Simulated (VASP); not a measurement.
# NaLu (P4/mmm) in VASP: single point with PBE

Aim: the single point of NaLu with PBE.

All numbers are computed with VASP 6.6.1; they aren't measurements. Logs are shortened: lines on timing, memory, paths and dates and some standing lists are left out, and cuts for length are marked.

### 1 The cell of the first run

It takes space group P4/mmm (No. 123, tetragonal). The conventional cell has a = 3.175 Å, b = 3.175 Å, c = 12.908 Å, α = 90.00°, β = 90.00°, γ = 90.00°. Na (site symmetry 4/mmm) has 4 Na at 3.17 Å and 2 Lu at 3.44 Å within 4.2 Å. Na (site symmetry 4/mmm) has 4 Na at 3.17 Å and 8 Lu at 3.76 Å within 4.2 Å. Lu (site symmetry 4mm) has 4 Lu at 3.17 Å and 5 Na at 3.44 to 3.76 Å within 4.2 Å.

### 2 Single point, PBE

INCAR

```
  PREC = Accurate
  ENCUT = 520
  EDIFF = 1E-6
  ISMEAR = 0
  SIGMA = 0.1
  LREAL = False
  LASPH = True
  NELM = 80
  ALGO = Fast
  ISIF = 2
  LWAVE = False
  LCHARG = False
  GGA = PE
  NBANDS = 40
```

KPOINTS

```
regular mesh
0
Gamma
  14 14 4
```

POSCAR

```
NaLu
1.0
    3.1748066478      0.0000000000      0.0000000000
    0.0000000000      3.1748066478      0.0000000000
    0.0000000000      0.0000000000     12.9079932963
Na Lu
2 2
Direct
    0.5000000000      0.5000000000      0.5000000000
    0.0000000000      0.0000000000      0.0000000000
    0.5000000000      0.5000000000      0.2334642075
    0.5000000000      0.5000000000      0.7665357925
```

Potentials or basis: VASP PAW PBE potentials, release 64 (Na_pv, Lu).

Launch:

```bash
$ cat potpaw_PBE.64/Na_pv/POTCAR potpaw_PBE.64/Lu/POTCAR > POTCAR
$ mpirun -np 1 vasp_std > vasp.out
```

OUTCAR:

```text
PREC = Accurate
   ENCUT = 520
   EDIFF = 1E-6
   ISMEAR = 0
   LREAL = False
   LASPH = True
   NELM = 80
   ISIF = 2
   GGA = PE

 ion  position               nearest neighbor table
   1  0.500  0.500  0.500-
   2  0.000  0.000  0.000-
   3  0.500  0.500  0.233-
   4  0.500  0.500  0.767-

  LATTYP: Found a simple tetragonal cell.
 ALAT       =     3.1748066478
 C/A-ratio  =     4.0657572975

  Lattice vectors:

 A1 = (   3.1748066478,   0.0000000000,   0.0000000000)
 A2 = (   0.0000000000,   3.1748066478,   0.0000000000)
 A3 = (   0.0000000000,   0.0000000000,  12.9079932963)

Analysis of symmetry for initial positions (statically):
=====================================================================
 Subroutine PRICEL returns:
 Original cell was already a primitive cell.

 Routine SETGRP: Setting up the symmetry group for a
 simple tetragonal supercell.

 Subroutine GETGRP returns: Found 16 space group operations
 (whereof 16 operations were pure point group operations)
 out of a pool of 16 trial point group operations.

The static configuration has the point symmetry D_4h.

Analysis of symmetry for dynamics (positions and initial velocities):
=====================================================================
 Subroutine PRICEL returns:
 Original cell was already a primitive cell.

 Routine SETGRP: Setting up the symmetry group for a
 simple tetragonal supercell.

 Subroutine GETGRP returns: Found 16 space group operations
 (whereof 16 operations were pure point group operations)
 out of a pool of 16 trial point group operations.

The dynamic configuration has the point symmetry D_4h.

 Subroutine INISYM returns: Found 16 space group operations
 (whereof 16 operations are pure point group operations),
 and found     1 'primitive' translations

----------------------------------------------------------------------------------------

                                     Primitive cell

  volume of cell :     130.1048

  direct lattice vectors                    reciprocal lattice vectors
     3.174806648  0.000000000  0.000000000     0.314979812  0.000000000  0.000000000
     0.000000000  3.174806648  0.000000000     0.000000000  0.314979812  0.000000000
     0.000000000  0.000000000 12.907993296     0.000000000  0.000000000  0.077471376

  length of vectors
[... 84 lines left out ...]
   ENCUT  =  520.0 eV  38.22 Ry    6.18 a.u.   5.90  5.90 24.00*2*pi/ulx,y,z
   NELM   =     80;   NELMIN=  2; NELMDL= -5     # of ELM steps
   EDIFF  = 0.1E-05   stopping-criterion for ELM
   LREAL  =      F    real-space projection
   EDIFFG = 0.1E-04   stopping-criterion for IOM
   NSW    =      0    number of steps for IOM
   IBRION =     -1    ionic relax: 0-MD 1-quasi-New 2-CG
   NFREE  =      0    steps in history (QN), initial steepest desc. (CG)
   ISIF   =      2    stress and relaxation
   ISYM   =      2    0-nonsym 1-usesym 2-fastsym
   POTIM  = 0.5000    time-step for ionic-motion
   TEBEG  =    0.0;   TEEND  =   0.0 temperature during run
   PSTRESS=    0.0 pullay stress
   NELECT =      64.0000    total number of electrons
   NUPDOWN=      -1.0000    fix difference up-down
   EMIN   =  10.00;   EMAX   =-10.00  energy-range for DOS
   EFERMI =   0.00;   METHOD = LEGACY
   ISMEAR =     0;   SIGMA  =   0.10  broadening in eV -4-tet -1-fermi 0-gaus
   EFERMI_NEDOS =   21; number of points for ismear=-14 and -15
   IALGO  =     68    algorithm
   IMIX   =      4    mixing-type and parameters
     AMIX     =   0.40;   BMIX     =  1.00
     AMIX_MAG =   1.60;   BMIX_MAG =  1.00
  volume/ion in A,a.u.               =      32.53       219.50
  Fermi-wavevector in a.u.,A,eV,Ry     =   1.292321  2.442133 22.723001  1.670093
  Thomas-Fermi vector in A             =   2.424036
   LORBIT       =      0    0 simple, 1 ext, 2 COOP (PROOUT), +10 PAW based schemes
   GGA     = PE    functional components
   LHFCALC =     F    Hartree Fock is set to
   AEXX    =    0.0000 exact exchange contribution
   IVDW    =     0    specifies the selected vdW correction
   LEPSILON=     F    determine dielectric tensor
   LRPA    =     F    only Hartree local field effects (RPA)
 non-spin polarized calculation
 RMM-DIIS sequential band-by-band and
 Gauss-broadening in eV      SIGMA  =   0.10
  energy-cutoff  :      520.00
  volume of cell :      130.10
 maximum number of plane-waves:      3560
 NGX is ok and might be reduce to    24

 number of electron      63.9999967 magnetization

 Free energy of the ion-electron system (eV)
  ---------------------------------------------------
  ext. energy  EPLUGINS =         0.00000000
  ---------------------------------------------------
  free energy    TOTEN  =        -9.63385743 eV

  energy without entropy =       -9.61340693  energy(sigma->0) =       -9.62363218

 E-fermi :   1.2146     XC(G=0):  -8.5172

 val. band max:        1.2137926752   @ k =   0.5000   0.0714   0.2500
 cond. band min:       1.2205896259   @ k =   0.2857   0.0000   0.2500
 fundamental gap:      0.0067969507
 Fermi energy:         1.2146224591

 k-point     1 :       0.0000    0.0000    0.0000
  band No.  band energies     occupation
      1     -55.7100      2.00000
      2     -55.7100      2.00000
      3     -26.4286      2.00000
      4     -26.4280      2.00000
      5     -26.0606      2.00000
      6     -26.0606      2.00000
[... 1021 lines left out ...]
     39       4.1806      0.00000
     40       4.5104      0.00000

 [... further k-points ...]

------------------------ aborting loop because EDIFF is reached ----------------------------------------

  FORCE on cell =-STRESS in cart. coord.  units (eV):
  Direction    XX          YY          ZZ          XY          YZ          ZX
  --------------------------------------------------------------------------------------
  -------------------------------------------------------------------------------------
  Total       -0.0409318     -0.0409318     -0.0998913      0.0000000     -0.0000000      0.0000000
  in kB       -0.5040551     -0.5040551     -1.2301132      0.0000000     -0.0000000      0.0000000
  external PRESSURE =      -0.7460745 kB  Pullay stress =       0.0000000 kB

 VOLUME and BASIS-vectors are now :
 -----------------------------------------------------------------------------
  energy-cutoff  :      520.00
  volume of cell :      130.10
      direct lattice vectors                 reciprocal lattice vectors
     3.174806648  0.000000000  0.000000000     0.314979812  0.000000000  0.000000000
     0.000000000  3.174806648  0.000000000     0.000000000  0.314979812  0.000000000
     0.000000000  0.000000000 12.907993296     0.000000000  0.000000000  0.077471376

 POSITION                                       TOTAL-FORCE (eV/Angst)
 -----------------------------------------------------------------------------------
      1.58740      1.58740      6.45400         0.000000      0.000000     -0.000000
      0.00000      0.00000      0.00000         0.000000      0.000000     -0.000000
      1.58740      1.58740      3.01355         0.000000     -0.000000      0.001115
      1.58740      1.58740      9.89444        -0.000000      0.000000     -0.001115
 -----------------------------------------------------------------------------------
    total drift:                                0.000000     -0.000000      0.000000

  FREE ENERGIE OF THE ION-ELECTRON SYSTEM (eV)
  ---------------------------------------------------
  free  energy   TOTEN  =        -9.6338574333 eV

  energy  without entropy=       -9.6134069317  energy(sigma->0) =       -9.62363218
```

OSZICAR:

```text
N       E                     dE             d eps       ncg     rms          rms(c)
DAV:   1     0.521668163310E+03    0.52167E+03   -0.26558E+04 12648   0.476E+03
DAV:   2     0.602448265420E+02   -0.46142E+03   -0.44306E+03 10200   0.743E+02
DAV:   3    -0.756046782550E+00   -0.61001E+02   -0.59428E+02  9952   0.182E+02
[... 37 lines left out ...]
RMM:  41    -0.963385310402E+01   -0.12989E-05   -0.14762E-05  4950   0.584E-03    0.310E-03
RMM:  42    -0.963385455549E+01   -0.14515E-05   -0.15874E-05  4856   0.538E-03    0.383E-03
RMM:  43    -0.963385556731E+01   -0.10118E-05   -0.11277E-05  4832   0.515E-03    0.429E-03
RMM:  44    -0.963385665725E+01   -0.10899E-05   -0.11876E-05  4652   0.477E-03    0.482E-03
RMM:  45    -0.963385743325E+01   -0.77600E-06   -0.86593E-06  4681   0.459E-03
   1 F= -.96338574E+01 E0= -.96236322E+01  d E =-.204505E-01
```

It took 17 min on 1 thread of AMD EPYC 9R45 (Zen 5), shared host; peak memory 0.55 GiB.

Results:

```
Free energy            : -9.6339 eV
Pressure               : -0.1 GPa
Band gap on the k mesh : zero (bands 32 and 33 overlap by 1.18 eV)
```

Levels at points of the mesh, in eV from the Fermi level:
| k point | band 28 | band 29 | band 30 | band 31 | band 32 | band 33 | band 34 | band 35 | band 36 | band 37 |
| --- | --- | --- | --- | --- | --- | --- | --- | --- | --- | --- |
| (0.00, 0.00, 0.00) | -5.57 | -4.99 | -4.62 | -2.61 | -1.54 | -0.39 | -0.24 | -0.24 | 0.32 | 2.90 |
| (0.50, 0.00, 0.00) | -5.54 | -1.76 | -1.51 | -0.95 | -0.49 | -0.09 | 0.48 | 0.57 | 1.12 | 1.48 |
| (0.50, 0.50, 0.00) | -5.56 | -1.46 | -1.43 | 0.74 | 0.74 | 0.91 | 0.91 | 1.76 | 2.42 | 3.46 |
| (0.00, 0.00, 0.50) | -5.57 | -4.90 | -4.75 | -2.15 | -2.11 | -0.24 | -0.24 | -0.18 | 0.27 | 3.01 |
| (0.50, 0.00, 0.50) | -5.54 | -1.70 | -1.58 | -0.88 | -0.68 | 0.23 | 0.28 | 0.58 | 0.94 | 2.15 |
| (0.50, 0.50, 0.50) | -5.56 | -1.46 | -1.44 | 0.78 | 0.78 | 0.87 | 0.87 | 1.84 | 2.27 | 3.75 |

Caveat: spin-orbit coupling is left out, which moves the levels of the heavy elements.
